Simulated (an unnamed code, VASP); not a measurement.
# One calculation of TiRh3, two programs

```
Rh Ti
1.0
     3.82200    0.00000    0.00000
     0.00000    3.82200    0.00000
     0.00000    0.00000    3.82200
Rh Ti
3 1
Direct
  0.50000 0.50000 0.00000
  0.50000 0.00000 0.50000
  0.00000 0.50000 0.50000
  0.00000 0.00000 0.00000
```

Alike in both runs: functional r2SCAN; k mesh 7 × 7 × 7; occupations fermi-dirac, width 0.05 eV; no spin polarisation.

|  | VASP | unnamed code |
| --- | --- | --- |
| version | VASP 6.6.1 | unnamed code |
| potentials or method | VASP PAW PBE potentials, release 64 (Rh_pv, Ti_sv), cutoff 550 eV | all-electron LAPW, scalar-relativistic |
| task | single point | band structure |

The unnamed code gave:

- gap on the k mesh at the Fermi level (eV): none
- pressure (GPa): -0.1

Question: Which values does VASP return?

Answer: gap on the k mesh at the Fermi level (eV): none; pressure (GPa): 0.9.

VASP's potentials were made for PBE, not for r2SCAN. A gap of «none» marks a metal or a gap that the smearing closes. The unnamed code ran all-electron here, and VASP with PAW potentials.

Run times:

|  | VASP | unnamed code |
| --- | --- | --- |
| wall time | not given | 28 s |
| run on | 1 core | 2 threads |
| processor | Intel Xeon Platinum 8488C (Sapphire Rapids) | AMD EPYC 7R43 (Zen 3) |
| launch command | `mpirun -np 1 vasp_std > vasp.out` | `dft run input.yaml --threads 2 --pin off --max-ram 8192MiB --backend cpu --events-out ev --progress --plain --runs-dir out` |

Each run was timed once on a host shared with other jobs, which can slow it. A time includes anything else that the run computed. The unnamed code was a development build.
